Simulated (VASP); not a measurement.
Here is a VASP 6.6.1 calculation.

INCAR

```
SYSTEM = TaBPS2
PREC = Accurate
ENCUT = 420
EDIFF = 1E-6
ISMEAR = 0
SIGMA = 0.04
LREAL = .False.
LASPH = .True.
NELM = 120
ALGO = Normal
ISIF = 2
LWAVE = .False.
LCHARG = .True.
LDIPOL = .True.
IDIPOL = 3
DIPOL = 0.5 0.5 0.514
GGA = PE
IVDW = 12
LELF = .True.
LVHAR = .True.
LVACPOTAV = .True.
NBANDS = 24
GGA_COMPAT = .False.
NELMDL = -8
```

Contents of KPOINTS:

```
Automatic mesh
0
Gamma
  12 12 1
  0 0 0
```

Contents of POSCAR:

```
TaBPS2
1.0
    3.3117447997      0.0000000000      0.0000000000
   -1.6558723999      2.8680551274      0.0000000000
    0.0000000000      0.0000000000     21.3200000000
S Ta B P
2 1 1 1
Direct
    0.6666666667      0.3333333333      0.3529492370
    0.6666666667      0.3333333333      0.4999471416
    0.3333333333      0.6666666667      0.4265526691
    0.3333333333      0.6666666667      0.6464101128
    0.0000000000      0.0000000000      0.6454353987
```

Potentials or basis: VASP PAW PBE potentials, release 64 (S, Ta_pv, B, P).

Run with:

```bash
$ cat potpaw_PBE.64/S/POTCAR potpaw_PBE.64/Ta_pv/POTCAR potpaw_PBE.64/B/POTCAR potpaw_PBE.64/P/POTCAR > POTCAR
$ mpirun -np 1 vasp_std > vasp.out
```

Predict the band gap on the k mesh.

zero (an odd number of electrons rules out a gap without spin polarisation).

What does it give for the dispersion energy per atom?

-0.277 eV.

Predict the largest force.

0.007 eV/Å.

Forces on the atoms (eV/Å):
```
S    0.000  0.000 -0.007
S    0.000  0.000  0.002
Ta   0.000  0.000  0.004
B    0.000  0.000  0.000
P    0.000  0.000  0.001
```

Caveat: spin-orbit coupling is left out, which moves the levels of the heavy elements; an odd number of electrons without spin polarisation forces a metal; a magnetic or distorted state may lie lower.

Time and hardware: the PBE+D3(BJ) single point behind this (5 atoms in its input) took 3 min (wall time) on one MPI rank of Intel Xeon (Emerald Rapids). The host was shared with other jobs.
